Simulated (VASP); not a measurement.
# ScCdC4N4 (P4/mmm) in VASP: further runs

ScCdC4N4 is run at these levels: PBE; tasks: single point.

Program: VASP 6.6.1. These are calculated values, not measurements. Logs are shortened: lines on timing, memory, paths and dates and some standing lists are left out, and cuts for length are marked.

### 1 The cell of the first run

Symmetry: P4/mmm, No. 123, tetragonal system. Conventional cell: a = 7.998 Å, b = 7.998 Å, c = 3.717 Å, α = 90.00°, β = 90.00°, γ = 90.00°. Sc (site symmetry 4/mmm) has 4 N at 2.17 Å within 2.9 Å. Within 3.1 Å of Cd (site symmetry 4/mmm) lie 4 C at 2.32 Å. Within 1.6 Å of C (site symmetry m2m) lie 1 N at 1.17 Å. N (site symmetry m2m) has 1 C at 1.17 Å within 1.6 Å.

### 2 Single point, PBE

File INCAR:

```
ALGO     = Normal         # electronic algorithm
EDIFF    = 1E-6           # SCF threshold, eV
ENCUT    = 520            # plane-wave cutoff, eV
GGA      = PE             # functional
ISIF     = 2              # what is computed and relaxed
ISMEAR   = 0              # smearing method
LASPH    = True           # aspherical terms in the spheres
LCHARG   = False          # write CHGCAR
LREAL    = False          # projectors in reciprocal space
LWAVE    = False          # write WAVECAR
NBANDS   = 40             # bands
NELM     = 80             # most SCF steps
PREC     = Accurate       # precision mode
SIGMA    = 0.1            # smearing width, eV
```

File KPOINTS:

```
k-points
0
Gamma
  6 6 10
```

File POSCAR:

```
ScCdC4N4
1.0
    7.9980014821      0.0000000000      0.0000000000
    0.0000000000      7.9980014821      0.0000000000
    0.0000000000      0.0000000000      3.7167274655
Sc Cd C N
1 1 4 4
Direct
    0.5000000000      0.5000000000      0.0000000000
    0.0000000000      0.0000000000      0.0000000000
    0.2046761392      0.7953238608      0.0000000000
    0.7953238608      0.2046761392      0.0000000000
    0.2046761392      0.2046761392      0.0000000000
    0.7953238608      0.7953238608      0.0000000000
    0.3081408088      0.6918591912      0.0000000000
    0.6918591912      0.3081408088      0.0000000000
    0.3081408088      0.3081408088      0.0000000000
    0.6918591912      0.6918591912      0.0000000000
```

Potentials or basis: VASP PAW PBE potentials, release 64 (Sc_sv, Cd, C, N).

Started as:

```console
> cat potpaw_PBE.64/Sc_sv/POTCAR potpaw_PBE.64/Cd/POTCAR potpaw_PBE.64/C/POTCAR potpaw_PBE.64/N/POTCAR > POTCAR
> mpirun -np 1 vasp_std > vasp.out
```

OUTCAR:

```text
EDIFF = 1E-6
   ENCUT = 520
   GGA = PE
   ISIF = 2
   ISMEAR = 0
   LASPH = True
   LREAL = False
   NELM = 80
   PREC = Accurate

 ion  position               nearest neighbor table
   1  0.500  0.500  0.000-   7 2.17   8 2.17   9 2.17  10 2.17
   2  0.000  0.000  0.000-   5 2.32   4 2.32   3 2.32   6 2.32
   3  0.205  0.795  0.000-   7 1.17   2 2.32
   4  0.795  0.205  0.000-   8 1.17   2 2.32
   5  0.205  0.205  0.000-   9 1.17   2 2.32
   6  0.795  0.795  0.000-  10 1.17   2 2.32
   7  0.308  0.692  0.000-   3 1.17   1 2.17
   8  0.692  0.308  0.000-   4 1.17   1 2.17
   9  0.308  0.308  0.000-   5 1.17   1 2.17
  10  0.692  0.692  0.000-   6 1.17   1 2.17

  LATTYP: Found a simple tetragonal cell.
 ALAT       =     7.9980014821
 C/A-ratio  =     0.4647070239

  Lattice vectors:

 A1 = (   7.9980014821,   0.0000000000,   0.0000000000)
 A2 = (   0.0000000000,   7.9980014821,   0.0000000000)
 A3 = (   0.0000000000,   0.0000000000,   3.7167274655)

Analysis of symmetry for initial positions (statically):
=====================================================================
 Subroutine PRICEL returns:
 Original cell was already a primitive cell.

 Routine SETGRP: Setting up the symmetry group for a
 simple tetragonal supercell.

 Subroutine GETGRP returns: Found 16 space group operations
 (whereof 16 operations were pure point group operations)
 out of a pool of 16 trial point group operations.

The static configuration has the point symmetry D_4h.

Analysis of symmetry for dynamics (positions and initial velocities):
=====================================================================
 Subroutine PRICEL returns:
 Original cell was already a primitive cell.

 Routine SETGRP: Setting up the symmetry group for a
 simple tetragonal supercell.

 Subroutine GETGRP returns: Found 16 space group operations
 (whereof 16 operations were pure point group operations)
 out of a pool of 16 trial point group operations.

The dynamic configuration has the point symmetry D_4h.

 Subroutine INISYM returns: Found 16 space group operations
 (whereof 16 operations are pure point group operations),
 and found     1 'primitive' translations

----------------------------------------------------------------------------------------
[... 109 lines left out ...]
   EDIFF  = 0.1E-05   stopping-criterion for ELM
   LREAL  =      F    real-space projection
   EDIFFG = 0.1E-04   stopping-criterion for IOM
   NSW    =      0    number of steps for IOM
   IBRION =     -1    ionic relax: 0-MD 1-quasi-New 2-CG
   NFREE  =      0    steps in history (QN), initial steepest desc. (CG)
   ISIF   =      2    stress and relaxation
   ISYM   =      2    0-nonsym 1-usesym 2-fastsym
   POTIM  = 0.5000    time-step for ionic-motion
   TEBEG  =    0.0;   TEEND  =   0.0 temperature during run
   PSTRESS=    0.0 pullay stress
   NELECT =      59.0000    total number of electrons
   NUPDOWN=      -1.0000    fix difference up-down
   EMIN   =  10.00;   EMAX   =-10.00  energy-range for DOS
   EFERMI =   0.00;   METHOD = LEGACY
   ISMEAR =     0;   SIGMA  =   0.10  broadening in eV -4-tet -1-fermi 0-gaus
   EFERMI_NEDOS =   21; number of points for ismear=-14 and -15
   IALGO  =     38    algorithm
   IMIX   =      4    mixing-type and parameters
     AMIX     =   0.40;   BMIX     =  1.00
     AMIX_MAG =   1.60;   BMIX_MAG =  1.00
  volume/ion in A,a.u.               =      23.78       160.44
  Fermi-wavevector in a.u.,A,eV,Ry     =   1.028768  1.944090 14.399922  1.058364
  Thomas-Fermi vector in A             =   2.162782
   LORBIT       =      0    0 simple, 1 ext, 2 COOP (PROOUT), +10 PAW based schemes
   GGA     = PE    functional components
   LHFCALC =     F    Hartree Fock is set to
   AEXX    =    0.0000 exact exchange contribution
   IVDW    =     0    specifies the selected vdW correction
   LEPSILON=     F    determine dielectric tensor
   LRPA    =     F    only Hartree local field effects (RPA)
 non-spin polarized calculation
 Gauss-broadening in eV      SIGMA  =   0.10
  energy-cutoff  :      520.00
  volume of cell :      237.75
 maximum number of plane-waves:      6438
 NGX is ok and might be reduce to    60

 number of electron      59.0000000 magnetization

 Free energy of the ion-electron system (eV)
  ---------------------------------------------------
  ext. energy  EPLUGINS =         0.00000000
  ---------------------------------------------------
  free energy    TOTEN  =       -74.82554999 eV

  energy without entropy =      -74.80832654  energy(sigma->0) =      -74.81693826

 E-fermi :  -0.3232     XC(G=0):  -6.8355

 val. band max:       -0.3512344315   @ k =   0.3333   0.3333   0.5000
 cond. band min:      -0.3189241147   @ k =   0.5000   0.1667   0.4000
 fundamental gap:      0.0323103168
 Fermi energy:        -0.3232451387

 k-point     1 :       0.0000    0.0000    0.0000
  band No.  band energies     occupation
      1     -50.8558      2.00000
      2     -29.4932      2.00000
      3     -29.4932      2.00000
      4     -29.4577      2.00000
      5     -18.9814      2.00000
      6     -18.8781      2.00000
[... 1021 lines left out ...]
     39       3.6507      0.00000
     40       4.0379      0.00000

 [... further k-points ...]
[... 5 lines left out ...]
  --------------------------------------------------------------------------------------
  -------------------------------------------------------------------------------------
  Total        1.1222279      1.1222279     -0.0606350      0.0000000     -0.0000000      0.0000000
  in kB        7.5625447      7.5625447     -0.4086113      0.0000000     -0.0000000      0.0000000
  external PRESSURE =       4.9054927 kB  Pullay stress =       0.0000000 kB

 VOLUME and BASIS-vectors are now :
 -----------------------------------------------------------------------------
  energy-cutoff  :      520.00
  volume of cell :      237.75
      direct lattice vectors                 reciprocal lattice vectors
     7.998001482  0.000000000  0.000000000     0.125031235  0.000000000  0.000000000
     0.000000000  7.998001482  0.000000000     0.000000000  0.125031235  0.000000000
     0.000000000  0.000000000  3.716727465     0.000000000  0.000000000  0.269053895

 POSITION                                       TOTAL-FORCE (eV/Angst)
 -----------------------------------------------------------------------------------
      3.99900      3.99900      0.00000        -0.000000      0.000000      0.000000
      0.00000      0.00000      0.00000        -0.000000      0.000000      0.000000
      1.63700      6.36100      0.00000        -0.252686      0.252686      0.000000
      6.36100      1.63700      0.00000         0.252686     -0.252686     -0.000000
      1.63700      1.63700      0.00000        -0.252686     -0.252686      0.000000
      6.36100      6.36100      0.00000         0.252686      0.252686      0.000000
      2.46451      5.53349      0.00000         0.250762     -0.250762     -0.000000
      5.53349      2.46451      0.00000        -0.250762      0.250762      0.000000
      2.46451      2.46451      0.00000         0.250762      0.250762      0.000000
      5.53349      5.53349      0.00000        -0.250762     -0.250762     -0.000000
 -----------------------------------------------------------------------------------
    total drift:                                0.000000      0.000000      0.000000

  FREE ENERGIE OF THE ION-ELECTRON SYSTEM (eV)
  ---------------------------------------------------
  free  energy   TOTEN  =       -74.8255499930 eV

  energy  without entropy=      -74.8083265366  energy(sigma->0) =      -74.81693826
```

OSZICAR:

```text
N       E                     dE             d eps       ncg     rms          rms(c)
DAV:   1     0.616567692722E+03    0.61657E+03   -0.26003E+04  4832   0.128E+03
DAV:   2    -0.100109655604E+02   -0.62658E+03   -0.61158E+03  5952   0.363E+02
DAV:   3    -0.838722616262E+02   -0.73861E+02   -0.72755E+02  6736   0.137E+02
DAV:   4    -0.873604652545E+02   -0.34882E+01   -0.34224E+01  7344   0.331E+01
DAV:   5    -0.874587275318E+02   -0.98262E-01   -0.97285E-01  6448   0.467E+00    0.214E+01
DAV:   6    -0.754766947670E+02    0.11982E+02   -0.39169E+01  7856   0.417E+01    0.117E+01
DAV:   7    -0.749464397949E+02    0.53025E+00   -0.46891E+00  6576   0.119E+01    0.741E+00
DAV:   8    -0.748349920261E+02    0.11145E+00   -0.83928E-01  6432   0.479E+00    0.149E+00
DAV:   9    -0.748276520578E+02    0.73400E-02   -0.11499E-01  7768   0.217E+00    0.713E-01
DAV:  10    -0.748259182679E+02    0.17338E-02   -0.23206E-02  7496   0.101E+00    0.313E-01
DAV:  11    -0.748256293819E+02    0.28889E-03   -0.30492E-03  7568   0.387E-01    0.158E-01
DAV:  12    -0.748256655039E+02   -0.36122E-04   -0.13335E-03  8048   0.224E-01    0.720E-02
DAV:  13    -0.748255854669E+02    0.80037E-04   -0.22948E-04  7528   0.117E-01    0.206E-02
DAV:  14    -0.748255586592E+02    0.26808E-04   -0.29066E-05  5976   0.329E-02    0.948E-03
DAV:  15    -0.748255513452E+02    0.73140E-05   -0.72478E-06  6328   0.160E-02    0.240E-03
DAV:  16    -0.748255501367E+02    0.12085E-05   -0.64507E-07  4296   0.450E-03    0.133E-03
DAV:  17    -0.748255499930E+02    0.14375E-06   -0.21862E-07  3800   0.285E-03
   1 F= -.74825550E+02 E0= -.74816938E+02  d E =-.172235E-01
```

It took 6.4 min on 1 thread of Intel Xeon 6975P-C (Granite Rapids), shared host; peak memory 0.66 GiB.

What came out:

```
Free energy            : -74.8255 eV
Pressure               : 0.5 GPa
Largest force          : 0.357 eV/Å
Band gap on the k mesh : zero (an odd number of electrons rules out a gap without spin polarisation)
```

Forces on the atoms (eV/Å):
```
Sc   0.000  0.000  0.000
Cd   0.000  0.000  0.000
C   -0.253  0.253  0.000
C    0.253 -0.253  0.000
C   -0.253 -0.253  0.000
C    0.253  0.253  0.000
N    0.251 -0.251  0.000
N   -0.251  0.251  0.000
N    0.251  0.251  0.000
N   -0.251 -0.251  0.000
```

Stress tensor (GPa, compression positive):
```
 0.76  0.00  0.00
 0.00  0.76  0.00
 0.00  0.00 -0.04
```

Caveat: an odd number of electrons without spin polarisation forces a metal; a magnetic or distorted state may lie lower.

(Continued in part 2 of 2.)

The gap in the log of VASP goes by the Fermi energy; the results here count the filled bands.